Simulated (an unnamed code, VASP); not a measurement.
**Al2Cu: VASP beside the unnamed code**

The input INCAR:

```
ALGO = Fast
EDIFF = 1E-6
ENCUT = 520
GGA = PS
ISIF = 2
ISMEAR = 0
LASPH = True
LCHARG = False
LREAL = False
LWAVE = False
NBANDS = 46
NELM = 100
PREC = Accurate
SIGMA = 0.15
```

File KPOINTS:

```
k-points
0
Gamma
  8 8 8
```

POSCAR

```
Al2Cu
1.0
    0.0000000000      0.0000000000      5.7260273110
   -4.0492631027      4.0492631027      0.0000000000
   -4.0492631027     -4.0492631027      0.0000000000
Al Cu
8 4
Direct
    0.2500000000      0.7500000000      0.2500000000
    0.7500000000      0.2500000000      0.2500000000
    0.2500000000      0.2500000000      0.7500000000
    0.7500000000      0.7500000000      0.7500000000
    0.2500000000      0.2500000000      0.2500000000
    0.7500000000      0.7500000000      0.2500000000
    0.2500000000      0.7500000000      0.7500000000
    0.7500000000      0.2500000000      0.7500000000
    0.0523923453      0.5000000000      0.0000000000
    0.5000000000      0.0000000000      0.0000000000
    0.0000000000      0.0000000000      0.5000000000
    0.5000000000      0.5000000000      0.5000000000
```

Input for the unnamed code:

```yaml
crystal:
  lattice:
    - [0.0, 0.0, 5.726027311]
    - [-4.0492631027, 4.0492631027, 0.0]
    - [-4.0492631027, -4.0492631027, 0.0]
  atoms:
    - { symbol: Al, position: [0.25, 0.75, 0.25] }
    - { symbol: Al, position: [0.75, 0.25, 0.25] }
    - { symbol: Al, position: [0.25, 0.25, 0.75] }
    - { symbol: Al, position: [0.75, 0.75, 0.75] }
    - { symbol: Al, position: [0.25, 0.25, 0.25] }
    - { symbol: Al, position: [0.75, 0.75, 0.25] }
    - { symbol: Al, position: [0.25, 0.75, 0.75] }
    - { symbol: Al, position: [0.75, 0.25, 0.75] }
    - { symbol: Cu, position: [0.0523923453, 0.5, 0.0] }
    - { symbol: Cu, position: [0.5, 0.0, 0.0] }
    - { symbol: Cu, position: [0.0, 0.0, 0.5] }
    - { symbol: Cu, position: [0.5, 0.5, 0.5] }
basis:
  ecutwfc: 420
kpoints:
  mp_grid: { grid: [8, 8, 8] }
hamiltonian:
  xc: pbesol
scf:
  occupations: { method: gaussian, width: 0.15 }
output:
  forces: true
  stress: true
  eigenvalues: true
```

Alike in both runs: task single point; functional PBEsol; k mesh 8 × 8 × 8; occupations gaussian, width 0.15 eV; no spin polarisation.

```csv
,VASP,unnamed code
version,VASP 6.6.1,unnamed code
potentials or method,"VASP PAW PBE potentials, release 64 (Al, Cu)","scalar-relativistic, plane waves, PAW"
plane-wave cutoff (eV),520,420
valence electrons in the cell,68,100
```

```csv
,VASP,unnamed code,unnamed code less VASP
gap on the k mesh at the Fermi level (eV),none,none,-
pressure (GPa),0.9,0.9,0.00
"traceless stress, the component that is largest in VASP (GPa)",-0.66,-0.65,+0.004
rms of the force components (eV/Å),0.492,0.493,+0.0009
```

VASP's potentials were made for PBE, not for PBEsol. Atom by atom the forces differ by 0.003 eV/Å (rms over components). A gap of «none» marks a metal or a gap that the smearing closes. VASP's potentials hold 68 valence electrons a cell and the unnamed code's 100, so a difference there can come from the potentials and not from the codes.

How long it took:

- unnamed code: 23 s of wall time on 1 thread of an AMD EPYC 9R45 (Zen 5), started by `dft run input.yaml --threads 1 --pin off --max-ram 2560MiB --backend cpu --events-out ev --progress --plain --runs-dir out`.

Each run was timed once on a shared host, so it is rough. A run may also have computed things that aren't shown. The unnamed code was a development build. These times show the scale of the cost.
